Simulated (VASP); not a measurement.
# SnO2 (P2/m) in VASP: further runs

Runs on SnO2. Level: LDA. Tasks: single point.

Everything below comes from runs of VASP 6.6.1. Logs are shortened: lines on timing, memory, paths and dates and some standing lists are left out, and cuts for length are marked.

**1. The cell of the first run**

The typed cell holds 6 atoms: a = 4.727 Å, b = 4.730 Å, c = 3.190 Å, α = 90.00°, β = 90.00°, γ = 95.72°.

**2. Single point, LDA (strain -0.1000 x Voigt [0, 0, 0, 0, 0, 1])**

INCAR

```
SYSTEM = SnO2
  PREC = Accurate
  ENCUT = 520
  EDIFF = 1E-7
  ISMEAR = 0
  SIGMA = 0.05
  LREAL = .False.
  LASPH = .True.
  NELM = 100
  ALGO = Normal
  ISIF = 2
  LWAVE = .False.
  LCHARG = .False.
  NBANDS = 35
```

KPOINTS

```
Automatic mesh
0
Gamma
  6 6 8
  0 0 0
```

POSCAR

```
SnO2
1.0
    4.7212714757     -0.2360635738      0.0000000000
   -0.2362123243      4.7242464866      0.0000000000
    0.0000000000      0.0000000000      3.1900194031
Sn O
2 4
Direct
    0.5000000000      0.5000000000      0.5000000000
    0.0000000000      0.0000000000      0.0000000000
    0.3055669669      0.3065721211      0.0000000000
    0.8055669669      0.1934278789      0.5000000000
    0.1944330331      0.8065721211      0.5000000000
    0.6944330331      0.6934278789      0.0000000000
```

Potentials or basis: VASP PAW LDA potentials, release 64 (Sn_d, O).

On the command line:

```
$ cat potpaw_LDA.64/Sn_d/POTCAR potpaw_LDA.64/O/POTCAR > POTCAR
$ mpirun -np 1 vasp_std > vasp.out
```

OUTCAR:

```text
SYSTEM = SnO2
   PREC = Accurate
   ENCUT = 520
   EDIFF = 1E-7
   ISMEAR = 0
   LREAL = .False.
   LASPH = .True.
   NELM = 100
   ISIF = 2

 ion  position               nearest neighbor table
   1  0.500  0.500  0.500-   3 2.01   6 2.01   3 2.01   6 2.01   5 2.15   4 2.15   2 3.55   2 3.55
                             2 3.55   2 3.55
   2  0.000  0.000  0.000-   3 1.94   6 1.94   5 2.10   4 2.10   4 2.10   5 2.10   1 3.55   1 3.55
                             1 3.55   1 3.55
   3  0.306  0.307  0.000-   2 1.94   1 2.01   1 2.01
   4  0.806  0.193  0.500-   2 2.10   2 2.10   1 2.15
   5  0.194  0.807  0.500-   2 2.10   2 2.10   1 2.15
   6  0.694  0.693  0.000-   2 1.94   1 2.01   1 2.01

  LATTYP: Found a simple monoclinic cell.
 ALAT       =     4.7271693812
 B/A-ratio  =     0.6748265497
 C/A-ratio  =     1.0006301292
 COS(beta)  =    -0.0997506234

  Lattice vectors:

 A1 = (   4.7212714757,  -0.2360635738,   0.0000000000)
 A2 = (   0.0000000000,   0.0000000000,  -3.1900194031)
 A3 = (  -0.2362123243,   4.7242464866,   0.0000000000)

Analysis of symmetry for initial positions (statically):
=====================================================================
 Subroutine PRICEL returns:
 Original cell was already a primitive cell.

 Routine SETGRP: Setting up the symmetry group for a
 simple monoclinic supercell.

 Subroutine GETGRP returns: Found  4 space group operations
 (whereof  4 operations were pure point group operations)
 out of a pool of  4 trial point group operations.

The static configuration has the point symmetry C_2h.

Analysis of symmetry for dynamics (positions and initial velocities):
=====================================================================
 Subroutine PRICEL returns:
 Original cell was already a primitive cell.

 Routine SETGRP: Setting up the symmetry group for a
 simple monoclinic supercell.

 Subroutine GETGRP returns: Found  4 space group operations
 (whereof  4 operations were pure point group operations)
 out of a pool of  4 trial point group operations.

The dynamic configuration has the point symmetry C_2h.

 Subroutine INISYM returns: Found  4 space group operations
 (whereof  4 operations are pure point group operations),
 and found     1 'primitive' translations

----------------------------------------------------------------------------------------

                                     Primitive cell

  volume of cell :      70.9737

  direct lattice vectors                    reciprocal lattice vectors
     4.721271476 -0.236063574  0.000000000     0.212338196  0.010616910  0.000000000
    -0.236212324  4.724246487  0.000000000     0.010610224  0.212204479  0.000000000
     0.000000000  0.000000000  3.190019403     0.000000000  0.000000000  0.313477717

  length of vectors
     4.727169381  4.730148108  3.190019403     0.212603453  0.212469569  0.313477717

  position of ions in fractional coordinates (direct lattice)
     0.500000000  0.500000000  0.500000000
     0.000000000  0.000000000  0.000000000
     0.305566967  0.306572121  0.000000000
     0.805566967  0.193427879  0.500000000
     0.194433033  0.806572121  0.500000000
     0.694433033  0.693427879  0.000000000

  ion indices of the primitive-cell ions
   primitive index   ion index
                 1           1
                 2           2
                 3           3
                 4           4
                 5           5
                 6           6

----------------------------------------------------------------------------------------

 KPOINTS: Automatic mesh

Automatic generation of k-mesh.
 Grid dimensions read from file:
 generate k-points for:    6    6    8

 Generating k-lattice:

  Cartesian coordinates                     Fractional coordinates (reciprocal lattice)
     0.035389699  0.001769485  0.000000000     0.166666667  0.000000000  0.000000000
     0.001768371  0.035367413  0.000000000     0.000000000  0.166666667  0.000000000
     0.000000000  0.000000000  0.039184715     0.000000000  0.000000000  0.125000000

  Length of vectors
     0.035433909  0.035411595  0.039184715

  Shift w.r.t. Gamma in fractional coordinates (k-lattice)
     0.000000000  0.000000000  0.000000000

 Subroutine IBZKPT returns following result:
 ===========================================

 Found    100 irreducible k-points:

 Following reciprocal coordinates:
            Coordinates               Weight
  0.000000  0.000000  0.000000      1.000000
  0.166667 -0.000000  0.000000      2.000000
  0.333333  0.000000  0.000000      2.000000
  0.500000  0.000000  0.000000      1.000000
  0.000000  0.166667  0.000000      2.000000
  0.166667  0.166667  0.000000      2.000000
[... 16 lines left out ...]
  0.333333  0.000000  0.125000      4.000000
  0.500000  0.000000  0.125000      2.000000
 [... further k-points ...]
   k-points           NKPTS =    100   k-points in BZ     NKDIM =    100   number of bands    NBANDS=     35
   number of dos      NEDOS =    301   number of ions     NIONS =      6
   total plane-waves  NPLWV =  31104
   dimension x,y,z NGX =    36 NGY =   36 NGZ =   24
   dimension x,y,z NGXF=    72 NGYF=   72 NGZF=   48
   ions per type =               2   4
   NGX,Y,Z   is equivalent  to a cutoff of  12.66, 12.65, 12.51 a.u.
   NGXF,Y,Z  is equivalent  to a cutoff of  25.32, 25.31, 25.01 a.u.
 SYSTEM =  SnO2
   PREC   = accura    normal or accurate (medium, high low for compatibility)
   ISTART =      0    job   : 0-new  1-cont  2-samecut
   ICHARG =      2    charge: 1-file 2-atom 10-const
   ISPIN  =      1    spin polarized calculation?
   LNONCOLLINEAR =      F non collinear calculations
   LSORBIT =      F    spin-orbit coupling
   LASPH  =      T    aspherical Exc in radial PAW
   ENCUT  =  520.0 eV  38.22 Ry    6.18 a.u.   8.79  8.79  5.93*2*pi/ulx,y,z
   NELM   =    100;   NELMIN=  2; NELMDL= -5     # of ELM steps
   EDIFF  = 0.1E-06   stopping-criterion for ELM
   LREAL  =      F    real-space projection
   EDIFFG = 0.1E-05   stopping-criterion for IOM
   NSW    =      0    number of steps for IOM
   IBRION =     -1    ionic relax: 0-MD 1-quasi-New 2-CG
   NFREE  =      0    steps in history (QN), initial steepest desc. (CG)
   ISIF   =      2    stress and relaxation
   ISYM   =      2    0-nonsym 1-usesym 2-fastsym
   POTIM  = 0.5000    time-step for ionic-motion
   TEBEG  =    0.0;   TEEND  =   0.0 temperature during run
   PSTRESS=    0.0 pullay stress
   NELECT =      52.0000    total number of electrons
   NUPDOWN=      -1.0000    fix difference up-down
   EMIN   =  10.00;   EMAX   =-10.00  energy-range for DOS
   EFERMI =   0.00;   METHOD = LEGACY
   ISMEAR =     0;   SIGMA  =   0.05  broadening in eV -4-tet -1-fermi 0-gaus
   EFERMI_NEDOS =   21; number of points for ismear=-14 and -15
   IALGO  =     38    algorithm
   IMIX   =      4    mixing-type and parameters
     AMIX     =   0.40;   BMIX     =  1.00
     AMIX_MAG =   1.60;   BMIX_MAG =  1.00
  volume/ion in A,a.u.               =      11.83        79.83
  Fermi-wavevector in a.u.,A,eV,Ry     =   1.475854  2.788959 29.635458  2.178145
  Thomas-Fermi vector in A             =   2.590452
   LORBIT       =      0    0 simple, 1 ext, 2 COOP (PROOUT), +10 PAW based schemes
   GGA     = CA    functional components
   LHFCALC =     F    Hartree Fock is set to
   AEXX    =    0.0000 exact exchange contribution
   IVDW    =     0    specifies the selected vdW correction
   LEPSILON=     F    determine dielectric tensor
   LRPA    =     F    only Hartree local field effects (RPA)
 non-spin polarized calculation
 Gauss-broadening in eV      SIGMA  =   0.05
  energy-cutoff  :      520.00
  volume of cell :       70.97
 maximum number of plane-waves:      1932
   NGX = 17   NGY = 17   NGZ = 11

 number of electron      51.9999989 magnetization

 Free energy of the ion-electron system (eV)
  ---------------------------------------------------
  ext. energy  EPLUGINS =         0.00000000
  ---------------------------------------------------
  free energy    TOTEN  =       -41.80749572 eV

  energy without entropy =      -41.80749572  energy(sigma->0) =      -41.80749572

 E-fermi :   6.2105     XC(G=0): -11.8407

 val. band max:        5.9463843284   @ k =   0.0000   0.0000   0.0000
 cond. band min:       7.1334338937   @ k =   0.0000   0.0000   0.0000
 fundamental gap:      1.1870495653
 Fermi energy:         6.2104740024

 k-point     1 :       0.0000    0.0000    0.0000
  band No.  band energies     occupation
      1     -15.3935      2.00000
      2     -14.3526      2.00000
      3     -14.3044      2.00000
      4     -14.0999      2.00000
      5     -14.0593      2.00000
      6     -13.9476      2.00000
[... 27 lines left out ...]
     34      18.4191      0.00000
     35      18.4851      0.00000

 k-point     2 :       0.1667   -0.0000    0.0000
  band No.  band energies     occupation
      1     -15.3403      2.00000
      2     -14.4029      2.00000
      3     -14.3022      2.00000
      4     -14.1480      2.00000
      5     -14.0569      2.00000
      6     -13.9469      2.00000
[... 27 lines left out ...]
     34      18.2614      0.00000
     35      18.4040      0.00000

 k-point     3 :       0.3333    0.0000    0.0000
  band No.  band energies     occupation
      1     -15.1950      2.00000
      2     -14.5849      2.00000
      3     -14.2978      2.00000
      4     -14.2002      2.00000
      5     -14.0521      2.00000
      6     -13.9457      2.00000
[... 27 lines left out ...]
     34      17.8699      0.00000
     35      18.3457      0.00000

 k-point     4 :       0.5000    0.0000    0.0000
  band No.  band energies     occupation
      1     -15.0647      2.00000
      2     -14.7453      2.00000
      3     -14.2956      2.00000
      4     -14.2124      2.00000
      5     -14.0497      2.00000
      6     -13.9450      2.00000
[... 27 lines left out ...]
     34      18.1142      0.00000
     35      18.4253      0.00000

 k-point     5 :       0.0000    0.1667    0.0000
  band No.  band energies     occupation
      1     -15.3403      2.00000
      2     -14.4029      2.00000
      3     -14.3022      2.00000
      4     -14.1480      2.00000
      5     -14.0569      2.00000
      6     -13.9469      2.00000
[... 638 lines left out ...]
 k-point    22 :       0.1667   -0.0000    0.1250
  band No.  band energies     occupation
      1     -15.2539      2.00000
      2     -14.5433      2.00000
      3     -14.2917      2.00000
      4     -14.1368      2.00000
      5     -14.0531      2.00000
      6     -13.9643      2.00000
[... 27 lines left out ...]
     34      18.2804      0.00000
     35      18.3869      0.00000

 k-point    23 :       0.3333    0.0000    0.1250
  band No.  band energies     occupation
      1     -15.1197      2.00000
      2     -14.6998      2.00000
      3     -14.2830      2.00000
      4     -14.1890      2.00000
      5     -14.0490      2.00000
      6     -13.9632      2.00000
[... 27 lines left out ...]
     34      17.9489      0.00000
     35      18.3192      0.00000

 k-point    24 :       0.5000    0.0000    0.1250
  band No.  band energies     occupation
      1     -14.9550      2.00000
      2     -14.8800      2.00000
      3     -14.2782      2.00000
      4     -14.2083      2.00000
      5     -14.0471      2.00000
      6     -13.9626      2.00000
[... 27 lines left out ...]
     34      18.0215      0.00000
     35      18.4413      0.00000

 [... further k-points ...]

------------------------ aborting loop because EDIFF is reached ----------------------------------------

  FORCE on cell =-STRESS in cart. coord.  units (eV):
  Direction    XX          YY          ZZ          XY          YZ          ZX
  --------------------------------------------------------------------------------------
  -------------------------------------------------------------------------------------
  Total        1.7906336      1.7900220      1.4602320      9.4448615      0.0000000      0.0000000
  in kB       40.4221635     40.4083573     32.9636035    213.2104200      0.0000000      0.0000000
  external PRESSURE =      37.9313748 kB  Pullay stress =       0.0000000 kB

 VOLUME and BASIS-vectors are now :
 -----------------------------------------------------------------------------
  energy-cutoff  :      520.00
  volume of cell :       70.97
      direct lattice vectors                 reciprocal lattice vectors
     4.721271476 -0.236063574  0.000000000     0.212338196  0.010616910  0.000000000
    -0.236212324  4.724246487  0.000000000     0.010610224  0.212204479  0.000000000
     0.000000000  0.000000000  3.190019403     0.000000000  0.000000000  0.313477717

 POSITION                                       TOTAL-FORCE (eV/Angst)
 -----------------------------------------------------------------------------------
      2.24253      2.24409      1.59501         0.000000     -0.000000      0.000000
      0.00000      0.00000      0.00000         0.000000     -0.000000      0.000000
      1.37025      1.37619      0.00000         0.421130      0.425141     -0.000000
      3.75761      0.72364      1.59501        -0.123389      0.129063      0.000000
      0.72745      3.76455      1.59501         0.123389     -0.129063      0.000000
      3.11481      3.11199      0.00000        -0.421130     -0.425141      0.000000
 -----------------------------------------------------------------------------------
    total drift:                                0.000000      0.000000      0.000000

  FREE ENERGIE OF THE ION-ELECTRON SYSTEM (eV)
  ---------------------------------------------------
  free  energy   TOTEN  =       -41.8074957189 eV

  energy  without entropy=      -41.8074957189  energy(sigma->0) =      -41.80749572
```

Wall time 2.2 min (1 thread of Intel Xeon Platinum 8488C (Sapphire Rapids), shared host); peak memory 0.28 GiB.

What came out:

- Free energy: -41.8075 eV
- Pressure: 3.8 GPa
- Largest force: 0.598 eV/Å
- Band gap on the k mesh: 1.19 eV

Forces in eV/Å, atoms in the order of the input:
```
Sn   0.000  0.000  0.000
Sn   0.000  0.000  0.000
O    0.421  0.425  0.000
O   -0.123  0.129  0.000
O    0.123 -0.129  0.000
O   -0.421 -0.425  0.000
```

Caveat: the cell differs from its parent crystal (strain -0.1000 x Voigt [0, 0, 0, 0, 0, 1]); the cell stands under pressure; spin-orbit coupling is left out, which moves the levels of the heavy elements.

**3. Single point, LDA (strain +0.0750 x Voigt [0, 0, 0, 0, 0, 1])**

INCAR

```
SYSTEM = SnO2
PREC = Accurate
ENCUT = 520
EDIFF = 1E-7
ISMEAR = 0
SIGMA = 0.05
LREAL = .False.
LASPH = .True.
NELM = 100
ALGO = Normal
ISIF = 2
LWAVE = .False.
LCHARG = .False.
GGA = CA
NBANDS = 35
```

KPOINTS

```
regular mesh
0
Gamma
  6 6 8
  0 0 0
```

Changes to POSCAR since step 2:

```diff
@@ -2,4 +2,4 @@
 1.0
-    4.7212714757     -0.2360635738      0.0000000000
-   -0.2362123243      4.7242464866      0.0000000000
+    4.7212714757      0.1770476803      0.0000000000
+    0.1771592432      4.7242464866      0.0000000000
     0.0000000000      0.0000000000      3.1900194031
```

Potentials or basis: VASP PAW LDA potentials, release 64 (Sn_d, O).

On the command line:

```
$ cat potpaw_LDA.64/Sn_d/POTCAR potpaw_LDA.64/O/POTCAR > POTCAR
$ mpirun -np 1 vasp_std > vasp.out
```

Run time: 3 min. Hardware: 1 thread of Intel Xeon Platinum 8488C (Sapphire Rapids), shared host; peak memory 0.29 GiB.

It converged, with:

```
Free energy            : -42.0156 eV
Pressure               : 2.6 GPa
Largest force          : 0.387 eV/Å
Band gap on the k mesh : 1.19 eV
```

Forces in eV/Å, atoms in the order of the input:
```
Sn   0.000  0.000  0.000
Sn   0.000  0.000  0.000
O   -0.119 -0.124  0.000
O    0.273 -0.275  0.000
O   -0.273  0.275  0.000
O    0.119  0.124  0.000
```

Stress tensor (GPa, compression positive):
```
  2.66 -15.87   0.00
-15.87   2.66   0.00
  0.00   0.00   2.46
```

Levels at points of the mesh, in eV from the valence-band top:
| k point | band 22 | band 23 | band 24 | band 25 | band 26 | band 27 | band 28 | band 29 | band 30 | band 31 |
| --- | --- | --- | --- | --- | --- | --- | --- | --- | --- | --- |
| (0.00, 0.00, 0.00) | -1.64 | -0.97 | -0.90 | -0.55 | 0.00 | 1.19 | 5.87 | 5.99 | 6.27 | 10.14 |
| (0.50, 0.00, 0.00) | -1.80 | -1.42 | -0.93 | -0.63 | -0.57 | 4.08 | 4.63 | 6.67 | 7.02 | 10.38 |
| (0.00, 0.50, 0.00) | -1.81 | -1.42 | -0.93 | -0.63 | -0.58 | 4.09 | 4.64 | 6.69 | 7.04 | 10.37 |
| (0.50, 0.50, 0.00) | -1.98 | -1.70 | -1.33 | -1.01 | -0.47 | 4.48 | 5.05 | 7.26 | 7.38 | 10.18 |
| (0.00, 0.00, 0.50) | -2.45 | -1.95 | -1.82 | -1.51 | -0.75 | 5.95 | 6.25 | 9.33 | 9.68 | 9.93 |
| (0.50, 0.00, 0.50) | -1.45 | -1.35 | -0.87 | -0.71 | -0.65 | 6.16 | 6.64 | 7.35 | 8.44 | 10.47 |
| (0.00, 0.50, 0.50) | -1.44 | -1.36 | -0.88 | -0.71 | -0.64 | 6.16 | 6.63 | 7.34 | 8.44 | 10.49 |
| (0.50, 0.50, 0.50) | -2.31 | -1.26 | -1.08 | -0.87 | -0.42 | 4.49 | 5.02 | 8.24 | 8.98 | 10.54 |

Caveat: the cell differs from its parent crystal (strain +0.0750 x Voigt [0, 0, 0, 0, 0, 1]); spin-orbit coupling is left out, which moves the levels of the heavy elements.

(Part 1 of 2 ends here.)
